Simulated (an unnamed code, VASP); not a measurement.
**H: VASP beside the unnamed code**

Contents of INCAR:

```
ALGO = Normal ; DIPOL = 0.5 0.5 0.639
EDIFF = 1E-6 ; ENCUT = 520
GGA = PE ; IDIPOL = 3
ISIF = 2 ; ISMEAR = 0
ISPIN = 2 ; IVDW = 12
LASPH = True ; LCHARG = False
LDIPOL = True ; LORBIT = 11
LREAL = False ; LWAVE = False
MAGMOM = 1 ; NBANDS = 10
NELM = 150 ; PREC = Accurate
SIGMA = 0.05
```

Contents of KPOINTS:

```
k-points
0
Gamma
  2 3 1
```

Contents of POSCAR:

```
H
1.0
    7.1741418864      0.0000000000      0.0000000000
    0.0000000000      5.0728843771      0.0000000000
    0.0000000000      0.0000000000     23.3806064148
H
1
Direct
    1.0000000000      0.5000000000      0.6394612335
```

Input for the unnamed code:

```yaml
crystal:
  lattice:
    - [7.1741418864, 0.0, 0.0]
    - [0.0, 5.0728843771, 0.0]
    - [0.0, 0.0, 23.3806064148]
  atoms:
    - { symbol: H, position: [1.0, 0.5, 0.6394612335], spin: 1.0 }
basis:
  ecutwfc: 420
kpoints:
  mp_grid: { grid: [2, 3, 1] }
hamiltonian:
  xc: pbe
  dispersion: d3bj
scf:
  occupations: { method: gaussian, width: 0.05 }
output:
  forces: true
  eigenvalues: true
  populations: true
  write_density: true
  volumetric_format: npy
magnetization:
  spin_polarized: true
efield:
  axis: 3
  dipole_correction: true
  ramp_width: 0.04
```

Alike in both runs: task single point; functional PBE; dispersion D3(BJ); k mesh 2 × 3 × 1; occupations gaussian, width 0.05 eV; collinear spin.

```csv
,VASP,unnamed code
version,VASP 6.6.1,unnamed code
potentials or method,"VASP PAW PBE potentials, release 64 (H)","scalar-relativistic, plane waves, PAW"
plane-wave cutoff (eV),520,420
valence electrons in the cell,1,1
```

The unnamed code gave:

```
gap on the k mesh at the Fermi level (eV)                     : 7.21
net moment per atom (μB)                                      : 1.00
size of the moment on the site where the two differ most (μB) : 0.99
```

Task: What did VASP give for the same quantities?

Result: gap on the k mesh at the Fermi level (eV): 7.21; net moment per atom (μB): 1.00; size of the moment on the site where the two differ most (μB): 0.38.

Site moments also hang on the region over which each program counts them. The unnamed code's warnings: nearly empty spin channel levels not settled, published levels not confirmed, stability check not made.

The k mesh is coarse, so the values compare programs but aren't converged.

Run times:

- unnamed code: 4.5 s of wall time on 8 threads of an Intel Xeon Platinum 8488C (Sapphire Rapids), started by `dft run input.yaml --threads 8 --pin off --max-ram 20480MiB --backend cpu --events-out ev --progress --plain --runs-dir out`.

Each time is that of a single run on a shared host, so it is rough. A run may also have computed things that aren't shown. The unnamed code was a development build.
